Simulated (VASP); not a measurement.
Input of a VASP 6.6.1 run:

POSCAR

```
CsCl
1.0
    4.1375098901      0.0000000000      0.0000000000
    0.0000000000      4.1375098901      0.0000000000
    0.0000000000      0.0000000000      4.1375098901
Cs Cl
1 1
Direct
    0.0000000000      0.0000000000      0.0000000000
    0.5000000000      0.5000000000      0.5000000000
```

Contents of INCAR.step1:

```
SYSTEM = CsCl
PREC = Accurate
ENCUT = 550
ISMEAR = 0
SIGMA = 0.0647
LREAL = .FALSE.
LASPH = .TRUE.
NELM = 120
NBANDS = 15
GGA = PE
ALGO = Normal
EDIFF = 1E-5
LWAVE = .TRUE.
LCHARG = .FALSE.
GGA_COMPAT = .FALSE.
```

Contents of INCAR.step2:

```
SYSTEM = CsCl
PREC = Accurate
ENCUT = 550
EDIFF = 1E-6
ISMEAR = 0
SIGMA = 0.0647
LREAL = .FALSE.
LASPH = .TRUE.
NELM = 120
ALGO = Normal
ISIF = 2
LWAVE = .FALSE.
LCHARG = .FALSE.
METAGGA = R2SCAN
LMIXTAU = .TRUE.
NBANDS = 15
ISTART = 1
GGA_COMPAT = .FALSE.
```

The input KPOINTS:

```
Automatic mesh
0
G
  6 6 6
  0 0 0
```

Potentials or basis: VASP PAW PBE potentials, release 64 (Cs_sv, Cl).

Command:

```bash
$ cat potpaw_PBE.64/Cs_sv/POTCAR potpaw_PBE.64/Cl/POTCAR > POTCAR
$ cp INCAR.step1 INCAR
$ mpirun -np 1 vasp_std > vasp.out
$ cp INCAR.step2 INCAR
$ mpirun -np 1 vasp_std > vasp.out
```

Problem. Predict the pressure.

Solution. 0.1 GPa.

Problem. Predict the band gap on the k mesh.

Solution. 5.91 eV.

Caveat: the PAW data sets were made with another functional, which shifts forces and pressure a little; spin-orbit coupling is left out, which moves the levels of the heavy elements. A k mesh can miss the band edges.

The r2SCAN single point behind this (2 atoms in its input) took 79 s of wall time on one MPI rank of Intel Xeon 8259CL. The host was shared, so the time is rough.
